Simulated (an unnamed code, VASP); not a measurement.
# HfN in VASP and in the unnamed code

The input INCAR:

```
SYSTEM = HfN
PREC = Accurate ; ENCUT = 600
EDIFF = 1E-7 ; ISMEAR = -1
SIGMA = 1.0 ; LREAL = .FALSE.
LASPH = .TRUE. ; NELM = 120
ALGO = Normal ; ISIF = 3
LWAVE = .FALSE. ; LCHARG = .FALSE.
GGA = PE ; IBRION = 2
NSW = 80 ; EDIFFG = -0.005
GGA_COMPAT = .FALSE. ; NELMIN = 4
```

Contents of KPOINTS:

```
regular mesh
0
G
  15 15 15
  0 0 0
```

The input POSCAR:

```
HfN
1.0
    0.0000000000      2.2558601000      2.2558601000
    2.2558601000      0.0000000000      2.2558601000
    2.2558601000      2.2558601000      0.0000000000
Hf N
1 1
Direct
    0.0000000000      0.0000000000      0.0000000000
    0.5000000000      0.5000000000      0.5000000000
```

Input for the unnamed code:

```yaml
crystal:
  lattice:
    - [0.0, 2.2558601, 2.2558601]
    - [2.2558601, 0.0, 2.2558601]
    - [2.2558601, 2.2558601, 0.0]
  atoms:
    - { symbol: Hf, position: [0.0, 0.0, 0.0] }
    - { symbol: "N", position: [0.5, 0.5, 0.5] }
basis:
  ecutwfc: 420
  xc_grid: 2
hamiltonian:
  xc: pbe
  pseudopotentials: { kind: paw, paw: { folder: soft_1 } }
kpoints:
  mp_grid: { grid: [15, 15, 15] }
scf:
  occupations: { method: fermi_dirac, width: 1.0 }
  max_iter: 120
relax:
  f_tol: 0.005
  max_steps: 60
  cell: {}
output:
  forces: true
  stress: true
checkpoint:
  write: "../cell.run"
  compress: false
  write_wavefunctions: false
  write_every: 100000
```

Alike in both runs: task relaxation of cell and atoms; functional PBE; k mesh 15 × 15 × 15; occupations fermi-dirac, width 1 eV; no spin polarisation.

```csv
,VASP,unnamed code
version,VASP 6.6.1,unnamed code
potentials or method,"VASP PAW PBE potentials, release 64 (Hf_pv, N)",plane-wave PAW DFT
plane-wave cutoff (eV),600,420
valence electrons in the cell,15,31
```

```tsv
	VASP	unnamed code	unnamed code less VASP
relaxed volume (Å³/atom)	12.04	12.18	+0.141
relaxed length of the cell vector where the two differ most in proportion (Å)	3.241	3.254	+0.0126
```

VASP's potentials hold 15 valence electrons a cell and the unnamed code's 31, so a difference there can come from the potentials and not from the codes.

Spin-orbit coupling is off throughout.

Cost of the runs:

- unnamed code: 3.7 s of wall time on 8 threads of an Intel Xeon Platinum 8488C (Sapphire Rapids), started by `dft run input.yaml --threads 8 --pin off --max-ram 18841MiB --backend cpu --events-out ev --progress --plain --runs-dir out`.

Each time is that of a single run on a shared host, so it is rough. The unnamed code's time covers its whole relaxation, of 7 steps. The unnamed code was a development build. These times show the scale of the cost.
